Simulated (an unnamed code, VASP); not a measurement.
## Fe5Co3 in VASP and in the unnamed code

```
CELL_PARAMETERS angstrom
-2.87526 2.87526 2.87526
2.87526 -2.87526 2.87526
2.87526 2.87526 -2.87526
ATOMIC_POSITIONS crystal
Fe 0.00000 0.00000 0.00000
Fe 0.00000 0.00000 0.50000
Fe 0.00000 0.50000 0.00000
Fe 0.50000 0.00000 0.00000
Fe 0.50000 0.50000 0.50000
Co 0.00000 0.50000 0.50000
Co 0.50000 0.50000 0.00000
Co 0.50000 0.00000 0.50000
```

Alike in both runs: task single point; functional PBE; k mesh 10 × 10 × 10; occupations gaussian, width 0.1 eV; collinear spin.

|  | VASP | unnamed code |
| --- | --- | --- |
| version | VASP 6.6.1 | unnamed code |
| potentials or method | VASP PAW PBE potentials, release 64 (Fe, Co) | scalar-relativistic, plane waves, PAW |
| plane-wave cutoff (eV) | 520 | 420 |
| valence electrons in the cell | 67 | 131 |

|  | VASP | unnamed code | unnamed code less VASP |
| --- | --- | --- | --- |
| gap on the k mesh at the Fermi level (eV) | none | none | - |
| pressure (GPa) | -5.8 | -5.5 | +0.34 |
| net moment per atom (μB) | 2.31 | 2.32 | +0.005 |
| size of the moment on the site where the two differ most (μB) | 1.75 | 1.82 | +0.074 |

Site moments also hang on the region over which each program counts them. A gap of «none» marks a metal or a gap that the smearing closes. With one functional, cell and mesh, what is left measures potentials, basis and numerics. VASP's potentials hold 67 valence electrons a cell and the unnamed code's 131, so a difference there can come from the potentials and not from the codes.

Run times:

|  | VASP | unnamed code |
| --- | --- | --- |
| wall time | not given | 107 s |
| run on | 1 core | 2 threads |
| processor | virtual AMD Turin | AMD EPYC (Zen 3) |
| launch command | `mpirun -np 1 vasp_std > vasp.out` | `dft run input.yaml --threads 2 --pin off --max-ram 5120MiB --backend cpu --events-out ev --progress --plain --runs-dir out` |

Each time is that of a single run on a host shared with other jobs, which can slow it. A run may also have computed things that aren't shown. The unnamed code was a development build.
